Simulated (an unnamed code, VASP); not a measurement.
# One calculation of ZrSb2, two programs

```
CELL_PARAMETERS angstrom
0.00000 3.50440 3.50440
3.50440 0.00000 3.50440
3.50440 3.50440 0.00000
ATOMIC_POSITIONS crystal
Zr 0.00000 0.00000 0.00000
Sb 0.25000 0.25000 0.25000
Sb 0.75000 0.75000 0.75000
```

Alike in both runs: functional r2SCAN; k mesh 12 × 12 × 12; occupations gaussian, width 0.1 eV; no spin polarisation.

The unnamed code relaxed the structure, and its values are those at the end. VASP's run is a single point on that final structure, the one shown.

|  | VASP | unnamed code |
| --- | --- | --- |
| version | VASP 6.6.1 | unnamed code |
| potentials or method | VASP PAW PBE potentials, release 64 (Zr_sv, Sb) | scalar-relativistic, plane waves, PAW |
| plane-wave cutoff (eV) | 520 | 500 |
| valence electrons in the cell | 22 | 42 |

```csv
,VASP,unnamed code,unnamed code less VASP
gap on the k mesh at the Fermi level (eV),none,none,-
pressure (GPa),0.0,0.0,-0.05
```

VASP's potentials were made for PBE, not for r2SCAN. A gap of «none» marks a metal or a gap that the smearing closes. VASP's potentials hold 22 valence electrons a cell and the unnamed code's 42, so a difference there can come from the potentials and not from the codes.

Spin-orbit coupling is off throughout.

Time and hardware:

|  | unnamed code | VASP |
| --- | --- | --- |
| wall time | 58 s | not given |
| run on | 1 thread | 1 core |
| processor | AMD EPYC 7B13 (Zen 3) | Intel Xeon 8481C |
| launch command | `dft run input.yaml --threads 1 --pin off --max-ram 2560MiB --backend cpu --events-out ev --progress --plain --runs-dir out` | `mpirun -np 1 vasp_std > vasp.out` |

Each run was timed once on a shared host, so it is rough. The unnamed code's time covers its whole relaxation, of 4 steps. The unnamed code was a development build. These times show the scale of the cost.
